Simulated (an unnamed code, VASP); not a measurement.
**MgI2: VASP beside the unnamed code**

```
Mg I
1.0
     5.59415    0.00000    0.00000
     0.00000    5.65638    0.00000
     0.00000    0.00000   23.80000
Mg I
1 2
Cartesian
  2.7971 2.8282 7.0000
  0.0000 2.8282 7.0000
  2.7971 0.0000 7.0000
```

Alike in both runs: functional PBE; k mesh 4 × 4 × 1; occupations gaussian, width 0.1 eV; no spin polarisation.

The unnamed code relaxed the structure, and its values are those at the end. VASP's run is a single point on that final structure, the one shown.

|  | VASP | unnamed code |
| --- | --- | --- |
| version | VASP 6.6.1 | unnamed code |
| potentials or method | VASP PAW PBE potentials, release 64 (Mg, I) | scalar-relativistic, plane waves, PAW |
| plane-wave cutoff (eV) | 520 | 420 |
| valence electrons in the cell | 16 | 44 |

|  | VASP | unnamed code | unnamed code less VASP |
| --- | --- | --- | --- |
| gap on the k mesh at the Fermi level (eV) | 0.51 | 0.53 | +0.014 |
| least direct gap on the mesh (eV) | 1.28 | 1.29 | +0.016 |

With one functional, cell and mesh, what is left measures potentials, basis and numerics. VASP's potentials hold 16 valence electrons a cell and the unnamed code's 44, so a difference there can come from the potentials and not from the codes. The unnamed code's warnings: slab cell height set.

Spin-orbit coupling is off throughout.

How long it took:

|  | VASP | unnamed code |
| --- | --- | --- |
| wall time | not given | 107 s |
| run on | 1 core | 1 thread |
| processor | Intel Xeon 6975P-C (Granite Rapids) | Arm Neoverse V2 |
| launch command | `mpirun -np 1 vasp_std > vasp.out` | `dft run input.yaml --threads 1 --pin off --max-ram 2560MiB --backend cpu --events-out ev --progress --plain --runs-dir out` |

Each run was timed once on a shared host, so it is rough. The unnamed code's time covers its whole relaxation, of 7 steps. The unnamed code was a development build.
